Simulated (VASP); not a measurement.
Here is a VASP 6.6.1 calculation.

Contents of INCAR:

```
SYSTEM = CeH2
PREC = Accurate ; ENCUT = 520
EDIFF = 1E-7 ; ISMEAR = 0
SIGMA = 0.1 ; LREAL = .FALSE.
LASPH = .TRUE. ; NELM = 150
ALGO = Normal ; ISIF = 2
LWAVE = .FALSE. ; LCHARG = .FALSE.
ISPIN = 2 ; MAGMOM = 1.3 0 0
LORBIT = 11 ; LMAXMIX = 6
NBANDS = 18
```

KPOINTS

```
regular mesh
0
G
  9 9 9
  0 0 0
```

File POSCAR:

```
CeH2
1.0
    0.0000000000      2.8676296626      2.8676296626
    2.8676296626      0.0000000000      2.8676296626
    2.8676296626      2.8676296626      0.0000000000
Ce H
1 2
Direct
    0.0000000000      0.0000000000      0.0000000000
    0.2500000000      0.2500000000      0.2500000000
    0.7500000000      0.7500000000      0.7500000000
```

Potentials or basis: VASP PAW LDA potentials, release 64 (Ce, H).

The run is started by

```bash
$ cat potpaw_LDA.64/Ce/POTCAR potpaw_LDA.64/H/POTCAR > POTCAR
$ mpirun -np 1 vasp_std > vasp.out
```

Task: Predict the net moment.

Result: 1.03 μB per cell.

Task: What does it give for the pressure?

Result: -10.0 GPa.

Task: Predict the site moments.

Result: Ce +0.92; H -0.00 μB.

Caveat: the magnetic or orbital state may not be the lowest; the cell stands under tension. The state reached can hang on the start; a lower one may exist.

Cost: the LDA single point behind this (3 atoms in its input) needed 1.8 min of wall time on one MPI rank of Intel Xeon 8481C. The host was shared, so the time is rough.
